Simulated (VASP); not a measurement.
# Cd2Se5 (R-3m) in VASP: relaxation of cell and atoms with PBE

Aim: the relaxation of cell and atoms of Cd2Se5 with PBE.

Everything below comes from runs of VASP 6.6.1. Logs are shortened: lines on timing, memory, paths and dates and some standing lists are left out, and cuts for length are marked.

## (1) The cell of the first run

The structure is trigonal, space group R-3m (No. 166). The conventional cell has a = 4.100 Å, b = 4.100 Å, c = 37.200 Å, α = 90.00°, β = 90.00°, γ = 120.00°. Within 3.9 Å of Cd (site symmetry 3m) lie 6 Se at 2.96 Å. Within 3.9 Å of Se (site symmetry 3m) lie 3 Cd at 2.96 Å and 3 Se at 2.96 Å. Within 3.9 Å of Se (site symmetry 3m) lie 3 Se at 2.95 Å and 3 Cd at 2.96 Å. Se (site symmetry -3m) has 6 Se at 2.96 Å within 3.9 Å.

## (2) Relaxation of cell and atoms, PBE

File INCAR:

```
SYSTEM = Cd2Se5
  PREC = Accurate
  ENCUT = 550
  EDIFF = 1E-7
  ISMEAR = 0
  SIGMA = 0.2
  LREAL = .FALSE.
  LASPH = .TRUE.
  NELM = 120
  ALGO = Normal
  ISIF = 3
  LWAVE = .FALSE.
  LCHARG = .FALSE.
  GGA = PE
  IBRION = 2
  NSW = 36
  EDIFFG = -0.08
  GGA_COMPAT = .FALSE.
  NELMIN = 4
  KPAR = 8
```

File KPOINTS:

```
Automatic mesh
0
G
  5 5 5
  0 0 0
```

File POSCAR:

```
Cd2Se5
1.0
    2.0500000000      1.1835680500     12.4000000000
   -2.0500000000      1.1835680500     12.4000000000
    0.0000000000     -2.3671361000     12.4000000000
Cd Se
2 5
Direct
    0.4286000000      0.4286000000      0.4286000000
    0.5714000000      0.5714000000      0.5714000000
    0.7143000000      0.7143000000      0.7143000000
    0.1429000000      0.1429000000      0.1429000000
    0.8571000000      0.8571000000      0.8571000000
    0.2857000000      0.2857000000      0.2857000000
    0.0000000000      0.0000000000      0.0000000000
```

Potentials or basis: VASP PAW PBE potentials, release 64 (Cd, Se).

Started as:

```sh
$ cat potpaw_PBE.64/Cd/POTCAR potpaw_PBE.64/Se/POTCAR > POTCAR
$ mpirun -np 8 vasp_std > vasp.out
```

OUTCAR:

```text
SYSTEM = Cd2Se5
   PREC = Accurate
   ENCUT = 550
   EDIFF = 1E-7
   ISMEAR = 0
   LREAL = .FALSE.
   LASPH = .TRUE.
   NELM = 120
   ISIF = 3
   GGA = PE
   IBRION = 2
   NSW = 36
   EDIFFG = -0.08
   NELMIN = 4

 ion  position               nearest neighbor table
   1  0.429  0.429  0.429-   4 2.96   3 2.96   4 2.96   4 2.96   3 2.96   3 2.96
   2  0.571  0.571  0.571-   5 2.96   6 2.96   5 2.96   5 2.96   6 2.96   6 2.96
   3  0.714  0.714  0.714-   1 2.96   1 2.96   1 2.96
   4  0.143  0.143  0.143-   1 2.96   1 2.96   1 2.96
   5  0.857  0.857  0.857-   2 2.96   2 2.96   2 2.96
   6  0.286  0.286  0.286-   2 2.96   2 2.96   2 2.96
   7  0.000  0.000  0.000-

  LATTYP: Found a trigonal (rhomboedric) cell.
 ALAT       =    12.6239190955
 COS(alpha) =     0.9472588844

  Lattice vectors:

 A1 = (   2.0500000000,   1.1835680500,  12.4000000000)
 A2 = (  -2.0500000000,   1.1835680500,  12.4000000000)
 A3 = (   0.0000000000,  -2.3671361000,  12.4000000000)

Analysis of symmetry for initial positions (statically):
=====================================================================
 Subroutine PRICEL returns:
 Original cell was already a primitive cell.

 Routine SETGRP: Setting up the symmetry group for a
 trigonal (rhombohedral) supercell.

 Subroutine GETGRP returns: Found 12 space group operations
 (whereof 12 operations were pure point group operations)
 out of a pool of 12 trial point group operations.

The static configuration has the point symmetry D_3d.

Analysis of symmetry for dynamics (positions and initial velocities):
=====================================================================
 Subroutine PRICEL returns:
 Original cell was already a primitive cell.

 Routine SETGRP: Setting up the symmetry group for a
 trigonal (rhombohedral) supercell.

 Subroutine GETGRP returns: Found 12 space group operations
 (whereof 12 operations were pure point group operations)
 out of a pool of 12 trial point group operations.

The dynamic configuration has the point symmetry D_3d.

 Subroutine INISYM returns: Found 12 space group operations
 (whereof 12 operations are pure point group operations),
 and found     1 'primitive' translations

----------------------------------------------------------------------------------------

                                     Primitive cell

  volume of cell :     180.5178

  direct lattice vectors                    reciprocal lattice vectors
     2.050000000  1.183568050 12.400000000     0.243902439  0.140817139  0.026881720
    -2.050000000  1.183568050 12.400000000    -0.243902439  0.140817139  0.026881720
     0.000000000 -2.367136100 12.400000000     0.000000000 -0.281634278  0.026881720

  length of vectors
    12.623919095 12.623919095 12.623919095     0.282914286  0.282914286  0.282914286

  position of ions in fractional coordinates (direct lattice)
     0.428600000  0.428600000  0.428600000
     0.571400000  0.571400000  0.571400000
     0.714300000  0.714300000  0.714300000
     0.142900000  0.142900000  0.142900000
     0.857100000  0.857100000  0.857100000
     0.285700000  0.285700000  0.285700000
     0.000000000  0.000000000  0.000000000

  ion indices of the primitive-cell ions
   primitive index   ion index
                 1           1
                 2           2
                 3           3
                 4           4
                 5           5
                 6           6
                 7           7

----------------------------------------------------------------------------------------

 KPOINTS: Automatic mesh

Automatic generation of k-mesh.
 Grid dimensions read from file:
 generate k-points for:    5    5    5

 Generating k-lattice:

  Cartesian coordinates                     Fractional coordinates (reciprocal lattice)
     0.048780488  0.028163428  0.005376344     0.200000000  0.000000000  0.000000000
    -0.048780488  0.028163428  0.005376344     0.000000000  0.200000000  0.000000000
     0.000000000 -0.056326856  0.005376344     0.000000000  0.000000000  0.200000000

  Length of vectors
     0.056582857  0.056582857  0.056582857

  Shift w.r.t. Gamma in fractional coordinates (k-lattice)
     0.000000000  0.000000000  0.000000000

 Subroutine IBZKPT returns following result:
 ===========================================

 Found     19 irreducible k-points:

 Following reciprocal coordinates:
            Coordinates               Weight
  0.000000  0.000000  0.000000      1.000000
  0.200000  0.000000  0.000000      6.000000
  0.400000  0.000000  0.000000      6.000000
  0.200000  0.200000  0.000000      6.000000
  0.400000  0.200000  0.000000     12.000000
 -0.400000  0.200000 -0.000000     12.000000
[... 11 lines left out ...]
  0.400000  0.400000  0.400000      2.000000
 -0.400000  0.400000  0.400000      6.000000
   k-points           NKPTS =     19   k-points in BZ     NKDIM =     19   number of bands    NBANDS=     32
   number of dos      NEDOS =    301   number of ions     NIONS =      7
   total plane-waves  NPLWV = 941192
   dimension x,y,z NGX =    98 NGY =   98 NGZ =   98
   dimension x,y,z NGXF=   196 NGYF=  196 NGZF=  196
   ions per type =               2   5
   NGX,Y,Z   is equivalent  to a cutoff of  12.91, 12.91, 12.91 a.u.
   NGXF,Y,Z  is equivalent  to a cutoff of  25.81, 25.81, 25.81 a.u.
 SYSTEM =  Cd2Se5
   PREC   = accura    normal or accurate (medium, high low for compatibility)
   ISTART =      0    job   : 0-new  1-cont  2-samecut
   ICHARG =      2    charge: 1-file 2-atom 10-const
   ISPIN  =      1    spin polarized calculation?
   LNONCOLLINEAR =      F non collinear calculations
   LSORBIT =      F    spin-orbit coupling
   LASPH  =      T    aspherical Exc in radial PAW
   ENCUT  =  550.0 eV  40.42 Ry    6.36 a.u.  24.14 24.14 24.14*2*pi/ulx,y,z
   NELM   =    120;   NELMIN=  4; NELMDL= -5     # of ELM steps
   EDIFF  = 0.1E-06   stopping-criterion for ELM
   LREAL  =      F    real-space projection
   EDIFFG = -.8E-01   stopping-criterion for IOM
   NSW    =     36    number of steps for IOM
   IBRION =      2    ionic relax: 0-MD 1-quasi-New 2-CG
   NFREE  =      1    steps in history (QN), initial steepest desc. (CG)
   ISIF   =      3    stress and relaxation
   ISYM   =      2    0-nonsym 1-usesym 2-fastsym
   POTIM  = 0.5000    time-step for ionic-motion
   TEBEG  =    0.0;   TEEND  =   0.0 temperature during run
   PSTRESS=    0.0 pullay stress
   NELECT =      54.0000    total number of electrons
   NUPDOWN=      -1.0000    fix difference up-down
   EMIN   =  10.00;   EMAX   =-10.00  energy-range for DOS
   EFERMI =   0.00;   METHOD = LEGACY
   ISMEAR =     0;   SIGMA  =   0.20  broadening in eV -4-tet -1-fermi 0-gaus
   EFERMI_NEDOS =   21; number of points for ismear=-14 and -15
   IALGO  =     38    algorithm
   IMIX   =      4    mixing-type and parameters
     AMIX     =   0.40;   BMIX     =  1.00
     AMIX_MAG =   1.60;   BMIX_MAG =  1.00
  volume/ion in A,a.u.               =      25.79       174.03
  Fermi-wavevector in a.u.,A,eV,Ry     =   1.094879  2.069021 16.310116  1.198760
  Thomas-Fermi vector in A             =   2.231192
   LORBIT       =      0    0 simple, 1 ext, 2 COOP (PROOUT), +10 PAW based schemes
   GGA     = PE    functional components
   LHFCALC =     F    Hartree Fock is set to
   AEXX    =    0.0000 exact exchange contribution
   IVDW    =     0    specifies the selected vdW correction
   LEPSILON=     F    determine dielectric tensor
   LRPA    =     F    only Hartree local field effects (RPA)
 conjugate gradient relaxation of ions
 non-spin polarized calculation
 Gauss-broadening in eV      SIGMA  =   0.20
  energy-cutoff  :      550.00
  volume of cell :      180.52
 maximum number of plane-waves:      5308
 NGX is ok and might be reduce to    98

--------------------------------------- Ionic step        1  -------------------------------------------

 number of electron      53.9999995 magnetization

 Free energy of the ion-electron system (eV)
  ---------------------------------------------------
  ext. energy  EPLUGINS =         0.00000000
  ---------------------------------------------------
  free energy    TOTEN  =       -18.81133219 eV

  energy without entropy =      -18.67102570  energy(sigma->0) =      -18.74117894

------------------------ aborting loop because EDIFF is reached ----------------------------------------

  FORCE on cell =-STRESS in cart. coord.  units (eV):
  Direction    XX          YY          ZZ          XY          YZ          ZX
  --------------------------------------------------------------------------------------
  -------------------------------------------------------------------------------------
  Total       -4.7048944     -4.7048944     -5.7247639      0.0000000      0.0000000     -0.0000000
  in kB      -41.7580718    -41.7580717    -50.8098760      0.0000000      0.0000000     -0.0000000
  external PRESSURE =     -44.7753398 kB  Pullay stress =       0.0000000 kB
[... 104 lines left out ...]
  FREE ENERGIE OF THE ION-ELECTRON SYSTEM (eV)
  ---------------------------------------------------
  free  energy   TOTEN  =       -19.1480417621 eV

  energy  without entropy=      -19.0310819794  energy(sigma->0) =      -19.08956187

 E-fermi :   3.4359     XC(G=0): -10.0066

 val. band max:        3.4251060267   @ k =  -0.4000   0.4000   0.0000
 cond. band min:       3.4556637945   @ k =   0.2000   0.0000   0.0000
 fundamental gap:      0.0305577677
 Fermi energy:         3.4359205449

 k-point     1 :       0.0000    0.0000    0.0000
  band No.  band energies     occupation
      1     -11.7974      2.00000
      2     -10.5328      2.00000
      3     -10.0140      2.00000
      4      -8.4294      2.00000
      5      -7.8080      2.00000
      6      -4.9709      2.00000
[... 654 lines left out ...]
     31       6.2736      0.00000
     32       7.4880      0.00000

[... ionic steps 4 to 9 ...]

--------------------------------------- Ionic step       10  -------------------------------------------

 number of electron      54.0000000 magnetization

------------------------ aborting loop because EDIFF is reached ----------------------------------------

  FORCE on cell =-STRESS in cart. coord.  units (eV):
  Direction    XX          YY          ZZ          XY          YZ          ZX
  --------------------------------------------------------------------------------------
  -------------------------------------------------------------------------------------
  Total       -0.1730910     -0.1730910      0.6975957      0.0000000      0.0000000      0.0000000
  in kB       -1.6084804     -1.6084804      6.4825376      0.0000000      0.0000000      0.0000000
  external PRESSURE =       1.0885256 kB  Pullay stress =       0.0000000 kB
[... 67 lines left out ...]
  energy  without entropy=      -19.3815608254  energy(sigma->0) =      -19.42496520

--------------------------------------- Ionic step       12  -------------------------------------------

 number of electron      54.0000003 magnetization

 Free energy of the ion-electron system (eV)
  ---------------------------------------------------
  ext. energy  EPLUGINS =         0.00000000
  ---------------------------------------------------
  free energy    TOTEN  =       -19.48047912 eV

  energy without entropy =      -19.41273627  energy(sigma->0) =      -19.44660769

 E-fermi :   2.4091     XC(G=0):  -9.4803

 val. band max:        2.3285772684   @ k =   0.2000   0.2000   0.0000
 cond. band min:       2.4212115651   @ k =   0.0000   0.0000   0.0000
 fundamental gap:      0.0926342966
 Fermi energy:         2.4090680749

 k-point     1 :       0.0000    0.0000    0.0000
  band No.  band energies     occupation
      1     -13.0734      2.00000
      2     -10.5678      2.00000
      3     -10.1899      2.00000
      4      -9.5966      2.00000
      5      -8.4243      2.00000
      6      -5.6917      2.00000
[... 688 lines left out ...]
  FREE ENERGIE OF THE ION-ELECTRON SYSTEM (eV)
  ---------------------------------------------------
  free  energy   TOTEN  =       -19.4804791152 eV

  energy  without entropy=      -19.4127362674  energy(sigma->0) =      -19.44660769

 reached required accuracy - stopping structural energy minimisation
```

Run time: 1.7 h. Hardware: 8 MPI ranks of AMD EPYC 7R13 (Zen 3), shared host; peak memory 1.8 GiB.

What came out:

```
Free energy                           : -19.4805 eV
Relaxed volume                        : 25.42 Å³/atom
Relaxed cell                          : a = 12.248 Å, b = 12.248 Å, c = 12.248 Å, α = 19.44°, β = 19.44°, γ = 19.44°
Space group after relaxing (to 0.1 Å) : R-3m (No. 166)
Energy gained by relaxing             : 95.6 meV/atom
Ionic steps                           : 12
Pressure after relaxing               : 0.5 GPa
Largest force after relaxing          : 0.059 eV/Å
Band gap on the k mesh                : zero (filled and empty bands touch)
```

Forces in eV/Å, atoms in the order of the input:
```
Cd   0.000  0.000 -0.059
Cd   0.000  0.000  0.059
Se   0.000  0.000 -0.045
Se   0.000  0.000  0.043
Se   0.000  0.000 -0.043
Se   0.000  0.000  0.045
Se   0.000  0.000  0.000
```

Step by step:
```tsv
step	energy change (eV)	largest force (eV/Å)	pressure (GPa)	volume (Å³)
1	0.0000	0.8661	-4.48	180.52
2	-0.3366	0.8648	0.63	162.33
3	-0.3367	0.8621	0.78	161.95
4	-0.4190	0.6402	0.83	162.03
5	-0.5414	0.2285	1.73	162.26
6	-0.5740	0.2725	-1.33	171.93
7	-0.5820	0.2561	-0.46	168.83
8	-0.6038	0.2056	-0.39	169.52
9	-0.6412	0.1155	-0.06	171.56
10	-0.6450	0.0976	0.11	172.41
11	-0.6570	0.0542	0.17	174.13
12	-0.6691	0.0592	0.47	177.95
```

Final structure:
```
Cd Se
1.0
     2.06795    1.19393   12.01266
    -2.06795    1.19393   12.01266
     0.00000   -2.38786   12.01266
Cd Se
2 5
Direct
  0.43375 0.43375 0.43375
  0.56625 0.56625 0.56625
  0.70727 0.70727 0.70727
  0.12942 0.12942 0.12942
  0.87058 0.87058 0.87058
  0.29273 0.29273 0.29273
  0.00000 0.00000 0.00000
```

Caveat: semilocal functionals underestimate gaps, and a narrow one can read as zero; the relaxation stopped at a loose force limit of 0.08 eV/Å, so its end isn't a converged minimum.

The gap in the log of VASP goes by the Fermi energy; the results here count the filled bands.